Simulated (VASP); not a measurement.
Here is a VASP 6.6.1 calculation.

Contents of INCAR:

```
PREC = Accurate ; ENCUT = 500
EDIFF = 1E-6 ; ISMEAR = 0
SIGMA = 0.01 ; LREAL = F
LASPH = T ; NELM = 120
ALGO = Normal ; ISIF = 2
LWAVE = F ; LCHARG = F
GGA = PS ; NBANDS = 11
GGA_COMPAT = F
```

The input KPOINTS:

```
regular mesh
0
Gamma
  4 4 4
```

Contents of POSCAR:

```
AlAs
1.0
   -0.0226983922      2.8429736196      2.8656720118
    2.8429736196     -0.0226983922      2.8656720118
    2.8202752274      2.8202752274      0.0000000000
Al As
1 1
Direct
   -0.0011468309     -0.0011468309      0.0011468309
    0.2511468309      0.2511468309      0.2488531691
```

Potentials or basis: VASP PAW PBE potentials, release 64 (Al, As).

Run with:

```bash
$ cat potpaw_PBE.64/Al/POTCAR potpaw_PBE.64/As/POTCAR > POTCAR
$ mpirun -np 1 vasp_std > vasp.out
```

Task: What does it give for the pressure?

Result: -0.4 GPa.

Task: What does it give for the band gap on the k mesh?

Result: 1.23 eV, indirect (least direct gap 1.71 eV).

Task: What does it give for the largest force?

Result: 0.004 eV/Å.

Stress tensor (GPa, compression positive):
```
-0.29  0.83  0.00
 0.83 -0.29  0.00
 0.00  0.00 -0.75
```

Caveat: the k points lie up to 0.48 Å⁻¹ apart; the PAW data sets were made with another functional, which shifts forces and pressure a little. A k mesh can miss the band edges.

Time and hardware: the PBEsol single point behind this (2 atoms in its input) took 10 s on one MPI rank of AMD EPYC 9R45 (Zen 5). The host was shared, so the time is rough.
